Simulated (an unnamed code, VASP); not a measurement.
**AlN: VASP beside the unnamed code**

File POSCAR:

```
AlN
1.0
    3.1600000000      0.0000000000      0.0000000000
   -1.5800000000      2.7366402759      0.0000000000
    0.0000000000      0.0000000000     28.0000000000
Al N
1 1
Direct
    0.3333333333      0.6666666667      0.5000000000
    0.6666666667      0.3333333333      0.5000000000
```

Contents of INCAR.step1:

```
SYSTEM = AlN
  ALGO = Normal
  DIPOL = 0.5 0.5 0.500
  EDIFF = 1E-5
  ENCUT = 580
  GGA = PE
  GGA_COMPAT = .FALSE.
  IDIPOL = 3
  ISMEAR = 0
  LASPH = .TRUE.
  LCHARG = .FALSE.
  LDIPOL = .TRUE.
  LREAL = .FALSE.
  LWAVE = .TRUE.
  NBANDS = 11
  NELM = 120
  NELMDL = -8
  PREC = Accurate
  SIGMA = 0.02
```

Contents of INCAR.step2:

```
SYSTEM = AlN
  ALGO = Normal
  DIPOL = 0.5 0.5 0.500
  EDIFF = 1E-6
  ENCUT = 580
  GGA_COMPAT = .FALSE.
  IDIPOL = 3
  ISIF = 2
  ISMEAR = 0
  ISTART = 1
  LASPH = .TRUE.
  LCHARG = .TRUE.
  LDIPOL = .TRUE.
  LELF = .TRUE.
  LMIXTAU = .TRUE.
  LREAL = .FALSE.
  LVACPOTAV = .TRUE.
  LVHAR = .TRUE.
  LWAVE = .FALSE.
  METAGGA = R2SCAN
  NBANDS = 11
  NELM = 120
  PREC = Accurate
  SIGMA = 0.02
```

The input KPOINTS:

```
k-points
0
G
  9 9 1
  0 0 0
```

Input for the unnamed code:

```yaml
crystal:
  lattice:
    - [3.16, 0.0, 0.0]
    - [-1.58, 2.7366402759, 0.0]
    - [0.0, 0.0, 28.0]
  atoms:
    - { symbol: Al, position: [0.3333333333, 0.6666666667, 0.5] }
    - { symbol: "N", position: [0.6666666667, 0.3333333333, 0.5] }
  periodic: [true, true, false]
basis:
  ecutwfc: 500
kpoints:
  mp_grid: { grid: [9, 9, 1] }
hamiltonian:
  xc: r2scan
scf:
  occupations: { method: gaussian, width: 0.02 }
output:
  forces: true
  stress: true
  eigenvalues: true
```

Alike in both runs: task single point; functional r2SCAN; k mesh 9 × 9 × 1; occupations gaussian, width 0.02 eV; no spin polarisation.

```csv
,VASP,unnamed code
version,VASP 6.6.1,unnamed code
potentials or method,"VASP PAW PBE potentials, release 64 (Al, N), cutoff 580 eV","scalar-relativistic, plane waves, PAW"
valence electrons in the cell,8,8
```

|  | VASP | unnamed code | unnamed code less VASP |
| --- | --- | --- | --- |
| gap on the k mesh at the Fermi level (eV) | 3.31 | 3.30 | -0.005 |
| least direct gap on the mesh (eV) | 4.07 | 4.06 | -0.008 |

VASP's potentials were made for PBE, not for r2SCAN. With one functional, cell and mesh, what is left measures potentials, basis and numerics.

How long it took:

- unnamed code: 2.3 s of wall time on 4 threads of an Intel Xeon 6975P-C (Granite Rapids), started by `dft run input.yaml --threads 4 --pin off --max-ram 12288MiB --backend cpu --events-out ev --progress --plain --runs-dir out`.

Each run was timed once on a shared host, so it is rough. A time includes anything else that the run computed. The unnamed code was a development build. These times show the scale of the cost.
